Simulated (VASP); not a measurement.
# CdHg5S6 (P3m1) in VASP: single point with PBE

Aim: the single point of CdHg5S6 with PBE.

Everything below comes from runs of VASP 6.6.1. Logs are shortened: lines on timing, memory, paths and dates and some standing lists are left out, and cuts for length are marked.

**1. The cell of the first run**

It takes space group P3m1 (No. 156, trigonal). The conventional cell has a = 4.135 Å, b = 4.135 Å, c = 20.312 Å, α = 90.00°, β = 90.00°, γ = 120.00°. Within 3.3 Å of Cd (site symmetry 3m) lie 4 S at 2.53 to 2.54 Å. Hg (site symmetry 3m) has 4 S at 2.53 to 2.54 Å within 3.3 Å. Hg (site symmetry 3m) has 4 S at 2.53 to 2.54 Å within 3.3 Å. Within 3.3 Å of Hg (site symmetry 3m) lie 4 S at 2.53 to 2.54 Å. Hg (site symmetry 3m) has 4 S at 2.53 to 2.54 Å within 3.3 Å. Hg (site symmetry 3m) has 4 S at 2.53 to 2.54 Å within 3.3 Å. S (site symmetry 3m) has 4 Hg at 2.53 to 2.54 Å within 3.3 Å. S (site symmetry 3m) has 4 Hg at 2.53 to 2.54 Å within 3.3 Å.

**2. Single point, PBE**

Contents of INCAR:

```
PREC = Accurate ; ENCUT = 500
EDIFF = 1E-6 ; ISMEAR = 0
SIGMA = 0.1 ; LREAL = F
LASPH = T ; NELM = 120
ALGO = Normal ; ISIF = 2
LWAVE = F ; LCHARG = F
GGA = PE ; NBANDS = 66
GGA_COMPAT = F
```

Contents of KPOINTS:

```
regular mesh
0
Gamma
  6 6 1
```

Contents of POSCAR:

```
CdHg5S6
1.0
    4.1354478100      0.0000000000      0.0000000000
   -2.0677239000      3.5814028600      0.0000000000
    0.0000000000      0.0000000000     20.3116019100
Cd Hg S
1 5 6
Direct
    0.6666666700      0.3333333300      0.8333744400
    0.6666666700      0.3333333300      0.1667077700
    0.6666666700      0.3333333300      0.5000411100
    0.3333333300      0.6666666700      0.0000411100
    0.3333333300      0.6666666700      0.3333744400
    0.3333333300      0.6666666700      0.6667077700
    0.6666666700      0.3333333300      0.2916255600
    0.6666666700      0.3333333300      0.6249588900
    0.6666666700      0.3333333300      0.9582922300
    0.3333333300      0.6666666700      0.1249588900
    0.3333333300      0.6666666700      0.4582922300
    0.3333333300      0.6666666700      0.7916255600
```

Potentials or basis: VASP PAW PBE potentials, release 64 (Cd, Hg, S).

Command:

```
> cat potpaw_PBE.64/Cd/POTCAR potpaw_PBE.64/Hg/POTCAR potpaw_PBE.64/S/POTCAR > POTCAR
> mpirun -np 1 vasp_std > vasp.out
```

OUTCAR:

```text
PREC = Accurate
   ENCUT = 500
   EDIFF = 1E-6
   ISMEAR = 0
   LREAL = F
   LASPH = T
   NELM = 120
   ISIF = 2
   GGA = PE

 ion  position               nearest neighbor table
   1  0.667  0.333  0.833-  12 2.53  12 2.53  12 2.53   9 2.54
   2  0.667  0.333  0.167-  10 2.53  10 2.53  10 2.53   7 2.54
   3  0.667  0.333  0.500-  11 2.53  11 2.53  11 2.53   8 2.54
   4  0.333  0.667  0.000-   9 2.53   9 2.53   9 2.53  10 2.54
   5  0.333  0.667  0.333-   7 2.53   7 2.53   7 2.53  11 2.54
   6  0.333  0.667  0.667-   8 2.53   8 2.53   8 2.53  12 2.54
   7  0.667  0.333  0.292-   5 2.53   5 2.53   5 2.53   2 2.54
   8  0.667  0.333  0.625-   6 2.53   6 2.53   6 2.53   3 2.54
   9  0.667  0.333  0.958-   4 2.53   4 2.53   4 2.53   1 2.54
  10  0.333  0.667  0.125-   2 2.53   2 2.53   2 2.53   4 2.54
  11  0.333  0.667  0.458-   3 2.53   3 2.53   3 2.53   5 2.54
  12  0.333  0.667  0.792-   1 2.53   1 2.53   1 2.53   6 2.54

  LATTYP: Found a hexagonal cell.
 ALAT       =     4.1354478100
 C/A-ratio  =     4.9115846320

  Lattice vectors:

 A1 = (   4.1354478100,   0.0000000000,   0.0000000000)
 A2 = (  -2.0677239000,   3.5814028600,   0.0000000000)
 A3 = (   0.0000000000,   0.0000000000,  20.3116019100)

Analysis of symmetry for initial positions (statically):
=====================================================================
 Subroutine PRICEL returns:
 Original cell was already a primitive cell.

 Routine SETGRP: Setting up the symmetry group for a
 hexagonal supercell.

 Subroutine GETGRP returns: Found  6 space group operations
 (whereof  6 operations were pure point group operations)
 out of a pool of 24 trial point group operations.

The static configuration has the point symmetry C_3v.

Analysis of symmetry for dynamics (positions and initial velocities):
=====================================================================
 Subroutine PRICEL returns:
 Original cell was already a primitive cell.

 Routine SETGRP: Setting up the symmetry group for a
 hexagonal supercell.

 Subroutine GETGRP returns: Found  6 space group operations
 (whereof  6 operations were pure point group operations)
 out of a pool of 24 trial point group operations.

The dynamic configuration has the point symmetry C_3v.

 Subroutine INISYM returns: Found  6 space group operations
 (whereof  6 operations are pure point group operations),
[... 107 lines left out ...]
   TEBEG  =    0.0;   TEEND  =   0.0 temperature during run
   PSTRESS=    0.0 pullay stress
   NELECT =     108.0000    total number of electrons
   NUPDOWN=      -1.0000    fix difference up-down
   EMIN   =  10.00;   EMAX   =-10.00  energy-range for DOS
   EFERMI =   0.00;   METHOD = LEGACY
   ISMEAR =     0;   SIGMA  =   0.10  broadening in eV -4-tet -1-fermi 0-gaus
   EFERMI_NEDOS =   21; number of points for ismear=-14 and -15
   IALGO  =     38    algorithm
   IMIX   =      4    mixing-type and parameters
     AMIX     =   0.40;   BMIX     =  1.00
     AMIX_MAG =   1.60;   BMIX_MAG =  1.00
  volume/ion in A,a.u.               =      25.07       169.17
  Fermi-wavevector in a.u.,A,eV,Ry     =   1.163526  2.198745 18.419471  1.353793
  Thomas-Fermi vector in A             =   2.300075
   LORBIT       =      0    0 simple, 1 ext, 2 COOP (PROOUT), +10 PAW based schemes
   GGA     = PE    functional components
   LHFCALC =     F    Hartree Fock is set to
   AEXX    =    0.0000 exact exchange contribution
   IVDW    =     0    specifies the selected vdW correction
   LEPSILON=     F    determine dielectric tensor
   LRPA    =     F    only Hartree local field effects (RPA)
 non-spin polarized calculation
 Gauss-broadening in eV      SIGMA  =   0.10
  energy-cutoff  :      500.00
  volume of cell :      300.83
 maximum number of plane-waves:      7681
   NGX = 15   NGY = 15   NGZ = 75

 number of electron     107.9999997 magnetization

 Free energy of the ion-electron system (eV)
  ---------------------------------------------------
  ext. energy  EPLUGINS =         0.00000000
  ---------------------------------------------------
  free energy    TOTEN  =       -28.58307820 eV

  energy without entropy =      -28.57939283  energy(sigma->0) =      -28.58123551

 E-fermi :   2.0297     XC(G=0):  -9.2564

 val. band max:        2.0235072945   @ k =   0.0000   0.0000   0.0000
 cond. band min:       3.2629523080   @ k =   0.0000   0.0000   0.0000
 fundamental gap:      1.2394450135
 Fermi energy:         2.0296517779

 k-point     1 :       0.0000    0.0000    0.0000
  band No.  band energies     occupation
      1     -11.1948      2.00000
      2     -11.0716      2.00000
      3     -10.9763      2.00000
      4     -10.7878      2.00000
      5     -10.7360      2.00000
      6     -10.5259      2.00000
[... 472 lines left out ...]
     65       8.0501      0.00000
     66       8.0711      0.00000

------------------------ aborting loop because EDIFF is reached ----------------------------------------

  FORCE on cell =-STRESS in cart. coord.  units (eV):
  Direction    XX          YY          ZZ          XY          YZ          ZX
  --------------------------------------------------------------------------------------
  -------------------------------------------------------------------------------------
  Total        7.9570607      7.9570607      7.9089762      0.0000000     -0.0000000      0.0000000
  in kB       42.3782831     42.3782831     42.1221910      0.0000001     -0.0000000      0.0000000
  external PRESSURE =      42.2929191 kB  Pullay stress =       0.0000000 kB

 VOLUME and BASIS-vectors are now :
 -----------------------------------------------------------------------------
  energy-cutoff  :      500.00
  volume of cell :      300.83
      direct lattice vectors                 reciprocal lattice vectors
     4.135447810  0.000000000  0.000000000     0.241811781  0.139610096  0.000000000
    -2.067723900  3.581402860  0.000000000     0.000000000  0.279220194  0.000000000
     0.000000000  0.000000000 20.311601910     0.000000000  0.000000000  0.049232946

 POSITION                                       TOTAL-FORCE (eV/Angst)
 -----------------------------------------------------------------------------------
      2.06772      1.19380     16.92717        -0.000000      0.000000     -0.047867
      2.06772      1.19380      3.38610        -0.000000      0.000000     -0.014675
      2.06772      1.19380     10.15664         0.000000     -0.000000      0.008012
     -0.00000      2.38760      0.00084        -0.000000      0.000000     -0.022312
     -0.00000      2.38760      6.77137         0.000000      0.000000      0.000053
     -0.00000      2.38760     13.54190         0.000000     -0.000000      0.024730
      2.06772      1.19380      5.92338         0.000000     -0.000000      0.004799
      2.06772      1.19380     12.69392         0.000000     -0.000000     -0.015853
      2.06772      1.19380     19.46445         0.000000     -0.000000     -0.129872
     -0.00000      2.38760      2.53812        -0.000000      0.000000      0.006020
     -0.00000      2.38760      9.30865         0.000000     -0.000000     -0.003914
     -0.00000      2.38760     16.07918         0.000000     -0.000000      0.190881
 -----------------------------------------------------------------------------------
    total drift:                                0.000000      0.000000      0.000119

  FREE ENERGIE OF THE ION-ELECTRON SYSTEM (eV)
  ---------------------------------------------------
  free  energy   TOTEN  =       -28.5830781985 eV

  energy  without entropy=      -28.5793928302  energy(sigma->0) =      -28.58123551
```

stdout:

```text
POSCAR found type information on POSCAR CdHgS
 POSCAR found :  3 types and      12 ions
 scaLAPACK will be used
 LDA part: xc-table for (Slater+PW92), standard interpolation
 POSCAR, INCAR and KPOINTS ok, starting setup
 FFT: planning ... GRIDC
 FFT: planning ... GRID_SOFT
 FFT: planning ... GRID
 WAVECAR not read
 entering main loop
```

Wall time 4.2 min (1 thread of Intel Xeon (Emerald Rapids), shared host); peak memory 0.42 GiB.

Results:

```
Free energy            : -28.5831 eV
Pressure               : 4.2 GPa
Largest force          : 0.191 eV/Å
Band gap on the k mesh : zero (filled and empty bands touch)
```

Forces in eV/Å, atoms in the order of the input:
```
Cd   0.000  0.000 -0.048
Hg   0.000  0.000 -0.015
Hg   0.000  0.000  0.008
Hg   0.000  0.000 -0.022
Hg   0.000  0.000  0.000
Hg   0.000  0.000  0.025
S    0.000  0.000  0.005
S    0.000  0.000 -0.016
S    0.000  0.000 -0.130
S    0.000  0.000  0.006
S    0.000  0.000 -0.004
S    0.000  0.000  0.191
```

Caveat: the cell stands under pressure; semilocal functionals underestimate gaps, and a narrow one can read as zero; spin-orbit coupling is left out, which moves the levels of the heavy elements.

The gap in the log of VASP goes by the Fermi energy; the results here count the filled bands.